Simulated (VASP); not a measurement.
# ReP (P6_3/mmc) in VASP: further runs, part 2 of 3

VASP 6.6.1. The steps go on from the part before.

## Step 4: Single point, PBE (15.15 Å³/atom)

This run uses another cell than the first one, of 15.15 Å³/atom.

INCAR

```
  PREC = Accurate
  ENCUT = 520
  EDIFF = 1E-7
  ISMEAR = 0
  SIGMA = 0.05
  LREAL = False
  LASPH = True
  NELM = 80
  ALGO = Normal
  ISIF = 2
  LWAVE = False
  LCHARG = True
  GGA = PE
  LELF = True
  LVHAR = True
  NBANDS = 20
```

KPOINTS

```
regular mesh
0
Gamma
  10 10 8
```

POSCAR

```
ReP
1.0
    3.7127465992      0.0000000000      0.0000000000
   -1.8563732996      3.2153328728      0.0000000000
    0.0000000000      0.0000000000      5.0753880070
Re P
2 2
Direct
    0.0000000000      0.0000000000      0.0000000000
    0.0000000000      0.0000000000      0.5000000000
    0.3333333333      0.6666666667      0.2500000000
    0.6666666667      0.3333333333      0.7500000000
```

Potentials or basis: VASP PAW PBE potentials, release 64 (Re, P).

Started as:

```console
cat potpaw_PBE.64/Re/POTCAR potpaw_PBE.64/P/POTCAR > POTCAR
mpirun -np 1 vasp_std > vasp.out
```

OUTCAR:

```text
PREC = Accurate
   ENCUT = 520
   EDIFF = 1E-7
   ISMEAR = 0
   LREAL = False
   LASPH = True
   NELM = 80
   ISIF = 2
   GGA = PE

 ion  position               nearest neighbor table
   1  0.000  0.000  0.000-   3 2.49   4 2.49   4 2.49   3 2.49   4 2.49   3 2.49   2 2.54   2 2.54

   2  0.000  0.000  0.500-   3 2.49   4 2.49   4 2.49   3 2.49   4 2.49   3 2.49   1 2.54   1 2.54

   3  0.333  0.667  0.250-   1 2.49   2 2.49   1 2.49   2 2.49   1 2.49   2 2.49
   4  0.667  0.333  0.750-   1 2.49   2 2.49   1 2.49   2 2.49   1 2.49   2 2.49

[... 749 lines left out ...]

 [... further k-points ...]
[... 5 lines left out ...]
  --------------------------------------------------------------------------------------
  -------------------------------------------------------------------------------------
  Total        1.9318287      1.9318287      1.6936599      0.0000000      0.0000000      0.0000000
  in kB       51.0844462     51.0844462     44.7864131      0.0000000      0.0000000      0.0000000
  external PRESSURE =      48.9851018 kB  Pullay stress =       0.0000000 kB

 VOLUME and BASIS-vectors are now :
 -----------------------------------------------------------------------------
  energy-cutoff  :      520.00
  volume of cell :       60.59
      direct lattice vectors                 reciprocal lattice vectors
     3.712746599  0.000000000  0.000000000     0.269342379  0.155504895  0.000000000
    -1.856373300  3.215332873  0.000000000     0.000000000  0.311009790  0.000000000
     0.000000000  0.000000000  5.075388007     0.000000000  0.000000000  0.197029271

 POSITION                                       TOTAL-FORCE (eV/Angst)
 -----------------------------------------------------------------------------------
      0.00000      0.00000      0.00000        -0.000000     -0.000000      0.000000
      0.00000      0.00000      2.53769        -0.000000     -0.000000      0.000000
     -0.00000      2.14356      1.26885        -0.000000     -0.000000     -0.000000
      1.85637      1.07178      3.80654         0.000000      0.000000      0.000000
 -----------------------------------------------------------------------------------
    total drift:                               -0.000000     -0.000000     -0.000000

  FREE ENERGIE OF THE ION-ELECTRON SYSTEM (eV)
  ---------------------------------------------------
  free  energy   TOTEN  =       -35.2590473648 eV

  energy  without entropy=      -35.2549659457  energy(sigma->0) =      -35.25700666
```

Run time: 96 s. Hardware: 1 thread of AMD EPYC 9755, shared host; peak memory 0.19 GiB.

What came out:

* Free energy: -35.2590 eV
* Pressure: 4.9 GPa
* Band gap on the k mesh: zero (bands 12 and 13 overlap by 1.03 eV)

Caveat: the cell stands under pressure; spin-orbit coupling is left out, which moves the levels of the heavy elements.

## Step 5: Single point, PBE+D3(BJ)

This run uses another cell than the first one, of 15.46 Å³/atom.

INCAR

```
SYSTEM = ReP
PREC = Accurate
ENCUT = 520
EDIFF = 1E-6
ISMEAR = 0
SIGMA = 0.05
LREAL = .False.
LASPH = .True.
NELM = 80
ALGO = Normal
ISIF = 2
LWAVE = .False.
LCHARG = .False.
GGA = PE
IVDW = 12
NBANDS = 20
```

KPOINTS

```
regular mesh
0
Gamma
  10 10 8
  0 0 0
```

POSCAR

```
ReP
1.0
    3.7486665524      0.0000000000      0.0000000000
   -1.8743332762      3.2464404647      0.0000000000
    0.0000000000      0.0000000000      5.0801924991
Re P
2 2
Direct
    0.0000000000      0.0000000000      0.0000000000
    0.0000000000      0.0000000000      0.5000000000
    0.3333333333      0.6666666667      0.2500000000
    0.6666666667      0.3333333333      0.7500000000
```

Potentials or basis: VASP PAW PBE potentials, release 64 (Re, P).

Started as:

```console
cat potpaw_PBE.64/Re/POTCAR potpaw_PBE.64/P/POTCAR > POTCAR
mpirun -np 1 vasp_std > vasp.out
```

OUTCAR:

```text
SYSTEM = ReP
   PREC = Accurate
   ENCUT = 520
   EDIFF = 1E-6
   ISMEAR = 0
   LREAL = .False.
   LASPH = .True.
   NELM = 80
   ISIF = 2
   GGA = PE
   IVDW = 12
 IVDW          = 12

 ion  position               nearest neighbor table
   1  0.000  0.000  0.000-   3 2.51   4 2.51   4 2.51   3 2.51   4 2.51   3 2.51   2 2.54   2 2.54

   2  0.000  0.000  0.500-   3 2.51   4 2.51   4 2.51   3 2.51   4 2.51   3 2.51   1 2.54   1 2.54

   3  0.333  0.667  0.250-   1 2.51   2 2.51   1 2.51   2 2.51   1 2.51   2 2.51
   4  0.667  0.333  0.750-   1 2.51   2 2.51   1 2.51   2 2.51   1 2.51   2 2.51

  LATTYP: Found a hexagonal cell.
 ALAT       =     3.7486665524
 C/A-ratio  =     1.3551998899

  Lattice vectors:

 A1 = (   3.7486665524,   0.0000000000,   0.0000000000)
 A2 = (  -1.8743332762,   3.2464404647,   0.0000000000)
 A3 = (   0.0000000000,   0.0000000000,   5.0801924991)

Analysis of symmetry for initial positions (statically):
=====================================================================
 Subroutine PRICEL returns:
 Original cell was already a primitive cell.

 Routine SETGRP: Setting up the symmetry group for a
 hexagonal supercell.

[... 176 lines left out ...]
 cond. band min:       8.1920318840   @ k =   0.3000   0.3000   0.2500
 fundamental gap:      0.0110210672
 Fermi energy:         8.1814401400

 k-point     1 :       0.0000    0.0000    0.0000
  band No.  band energies     occupation
      1      -5.7566      2.00000
      2      -1.7152      2.00000
      3       0.8694      2.00000
      4       2.0620      2.00000
      5       2.0620      2.00000
      6       2.8568      2.00000
[... 541 lines left out ...]
     19      14.8220      0.00000
     20      15.9050      0.00000

 [... further k-points ...]

------------------------ aborting loop because EDIFF is reached ----------------------------------------

 Edisp (eV)   -2.17047

 E8    (eV) :    -0.9720

  FORCE on cell =-STRESS in cart. coord.  units (eV):
  Direction    XX          YY          ZZ          XY          YZ          ZX
  --------------------------------------------------------------------------------------
  -------------------------------------------------------------------------------------
  Total      -1.97451    -1.97451    -2.23985     0.00000    -0.00000     0.00000
  in kB     -51.16881   -51.16881   -58.04493     0.00000    -0.00000     0.00000
  external pressure =      -53.46 kB  Pullay stress =        0.00 kB

 VOLUME and BASIS-vectors are now :
 -----------------------------------------------------------------------------
  energy-cutoff  :      520.00
  volume of cell :       61.83
      direct lattice vectors                 reciprocal lattice vectors
     3.748666552  0.000000000  0.000000000     0.266761523  0.154014837  0.000000000
    -1.874333276  3.246440465  0.000000000     0.000000000  0.308029675  0.000000000
     0.000000000  0.000000000  5.080192499     0.000000000  0.000000000  0.196842935

 POSITION                                       TOTAL-FORCE (eV/Angst)
 -----------------------------------------------------------------------------------
      0.00000      0.00000      0.00000        -0.000000     -0.000000      0.000000
      0.00000      0.00000      2.54010        -0.000000     -0.000000      0.000000
     -0.00000      2.16429      1.27005         0.000000      0.000000     -0.000000
      1.87433      1.08215      3.81014        -0.000000     -0.000000      0.000000
 -----------------------------------------------------------------------------------
    total drift:                               -0.000000     -0.000000     -0.000000

  FREE ENERGIE OF THE ION-ELECTRON SYSTEM (eV)
  ---------------------------------------------------
  free  energy   TOTEN  =       -37.4514414332 eV

  energy  without entropy=      -37.4470674656  energy(sigma->0) =      -37.44925445
```

stdout:

```text
POSCAR found type information on POSCAR ReP
 POSCAR found :  2 types and       4 ions
 scaLAPACK will be used
 LDA part: xc-table for (Slater+PW92), standard interpolation
 POSCAR, INCAR and KPOINTS ok, starting setup
 FFT: planning ... GRIDC
 FFT: planning ... GRID_SOFT
 FFT: planning ... GRID
 WAVECAR not read
 entering main loop
```

Wall time 96 s (1 thread of AMD EPYC 9755, shared host); peak memory 0.21 GiB.

Results:

- Free energy: -37.4514 eV
- Pressure: -5.3 GPa
- Band gap on the k mesh: zero (bands 12 and 13 overlap by 1.05 eV)
- Dispersion energy per atom: -0.543 eV

Stress tensor (GPa, compression positive):
```
-5.12  0.00  0.00
 0.00 -5.12  0.00
 0.00  0.00 -5.80
```

Caveat: three body term missing; the cell stands under tension; spin-orbit coupling is left out, which moves the levels of the heavy elements.

[end of part 2 of 3]

The gap in the log of VASP goes by the Fermi energy; the results here count the filled bands.